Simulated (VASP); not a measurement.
Set up this calculation in VASP 6.6.1, as the native input.

```
Task                   : relaxation of the atoms
Functional             : PBE
Potentials or basis    : VASP PAW PBE potentials, release 64 (Zn, Se)
Cutoff                 : 450 eV
k mesh                 : 1 × 1 × 1
Occupations            : fermi-dirac, width 0.01 eV
Spin                   : no spin polarisation
Dipole correction      : no
Further INCAR settings : LREAL = Auto; ALGO = Normal; EDIFF = 1e-07; IBRION = 2; EDIFFG = -0.02; NSW = 90
```

The structure of Zn16Se15 (a cell with a defect) lies in POSCAR:

```
Zn16Se15
1.0
   -5.6648850000      5.6648850000     -5.6648850000
    5.6648850000      5.6648850000      5.6648850000
    5.6648850000     -5.6648850000     -5.6648850000
Zn Se
16 15
Direct
    0.0000000000      0.0000000000      0.0000000000
    0.0050291200      0.2506562100      0.7489285400
    0.0051268900      0.4980115100      0.5016593600
    0.0000000000      0.7500000000      0.2500000000
    0.2557346400      0.0038316000      0.7572335800
    0.2500000000      0.2500000000      0.5000000000
    0.2557807500      0.5062530700      0.2548102100
    0.2480158100      0.7488744300     -0.0001207900
    0.5000000000      0.0000000000      0.5000000000
    0.5000000000      0.2500000000      0.2500000000
    0.5026785400      0.4979826200      0.0041962100
    0.5025931800      0.7532978500      0.7489825200
    0.7580532800      0.0038741900      0.2548426600
    0.7498053800      0.2506842200      0.0041834700
    0.7140546500      0.4621408300      0.7129394800
    0.7497781100      0.7533469900      0.5016414200
    0.5000000000      0.2500000000      0.5000000000
    0.0028263700      0.2510939500      0.0019472300
   -0.0092245800      0.4955255600      0.7464698700
    0.0027885500      0.7509967600      0.5020792500
    0.2600591900      0.0081530000      0.0147619900
    0.2584136600      0.2508571600      0.7447110600
    0.2584491500      0.4937180000      0.5018269900
    0.2600160400      0.7637818800      0.2591353500
    0.5027164300      0.0066031600      0.7446075100
    0.5027696400      0.4936790400      0.2575445800
    0.5029626200      0.7509458600      0.0019323400
    0.7454209700      0.0066613800      0.5018207500
    0.7455485400      0.2508882200      0.2575390200
    0.7473909000      0.4954510200     -0.0103264200
    0.7473475200      0.7388514700      0.7464181600
```

These files were run (other wordings do the same):

INCAR

```
PREC = Accurate
ENCUT = 450
EDIFF = 1E-7
ISMEAR = -1
SIGMA = 0.01
LREAL = Auto
LASPH = T
NELM = 120
ALGO = Normal
ISIF = 2
LWAVE = F
LCHARG = F
GGA = PE
IBRION = 2
NSW = 90
EDIFFG = -0.02
GGA_COMPAT = F
NELMIN = 4
```

KPOINTS

```
regular mesh
0
Gamma
  1 1 1
```

Potentials or basis: VASP PAW PBE potentials, release 64 (Zn, Se).

Command:

```sh
$ cat potpaw_PBE.64/Zn/POTCAR potpaw_PBE.64/Se/POTCAR > POTCAR
$ mpirun -np 1 vasp_gam > vasp.out
```

It gave:

| Item | Value |
| --- | --- |
| Energy gained by relaxing | 49.5 meV/atom |
| Ionic steps | 18 |
| Pressure after relaxing | 0.2 GPa |
| Largest force after relaxing | 0.009 eV/Å |
| Band gap on the k mesh | 2.09 eV |

Caveat: the k points lie up to 0.78 Å⁻¹ apart.

Wall time 61 min on 1 thread of Intel(R) Xeon(R) Platinum 8488C (Sapphire Rapids), with other jobs on the host, peak memory 0.75 GiB.
